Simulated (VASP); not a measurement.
Runs of VASP 6.6.1 on NiO2. The structure is that of space group P6_3/mmc (No. 194), or close to it. The cells are those of the table. 

```tsv
cell	gap on the mesh (eV)	pressure (GPa)	largest force (eV/Å)
a = 2.738, b = 2.738, c = 11.202 Å, angles 90.0, 90.0, 120.0°, 6 atoms	1.24	3.2	0.12
a = 2.862, b = 2.862, c = 10.257 Å, angles 90.0, 90.0, 120.0°, 6 atoms	0.95	-3.8	0.31
a = 2.938, b = 2.938, c = 9.730 Å, angles 90.0, 90.0, 120.0°, 6 atoms	0.72	-8.1	0.45
a = 2.550, b = 2.550, c = 12.916 Å, angles 90.0, 90.0, 120.0°, 6 atoms	1.42	(b)	1.09
a = 2.696, b = 2.696, c = 11.554 Å, angles 90.0, 90.0, 120.0°, 6 atoms	1.33	(c)	0.31
a = 2.619, b = 2.619, c = 12.244 Å, angles 90.0, 90.0, 120.0°, 6 atoms	1.47	9.8	0.70
a = 2.821, b = 2.821, c = 10.552 Å, angles 90.0, 90.0, 120.0°, 6 atoms	1.05	(a)	0.19
a = 2.998, b = 2.998, c = 9.344 Å, angles 90.0, 90.0, 120.0°, 6 atoms	0.53	-11.2	0.48
```

Alike in all rows: task single point; level PBEsol; potentials or basis VASP PAW PBE potentials, release 64 (Ni, O); no spin polarisation; k mesh 12 × 12 × 4; cutoff (eV) 520; smearing gaussian 0.05 eV.

Q: Estimate the missing entries.

A: (a) -1.5; (b) 13.3; (c) 5.5.

Caveats: the PAW data sets were made with another functional, which shifts forces and pressure a little; the run has no spin polarisation; semilocal functionals underestimate gaps, and a narrow one can read as zero (at least some runs); the stress differs along the axes, from -1 to 5 GPa (at least some runs); the stress differs along the axes, from -7 to 2 GPa (at least some runs); the stress differs along the axes, from -14 to 3 GPa (at least some runs); the stress differs along the axes, from -11 to 25 GPa (at least some runs).

A k mesh can miss the band edges.

Time and hardware: 8 timed runs behind this (PBEsol single point; inputs of 6 atoms) took 3.4 to 5.3 min of wall time each (median 3.9 min), on one MPI rank of Intel Xeon 8259CL. Launch command: `mpirun -np 1 vasp_std > vasp.out`. The hosts were shared, so the times are rough.
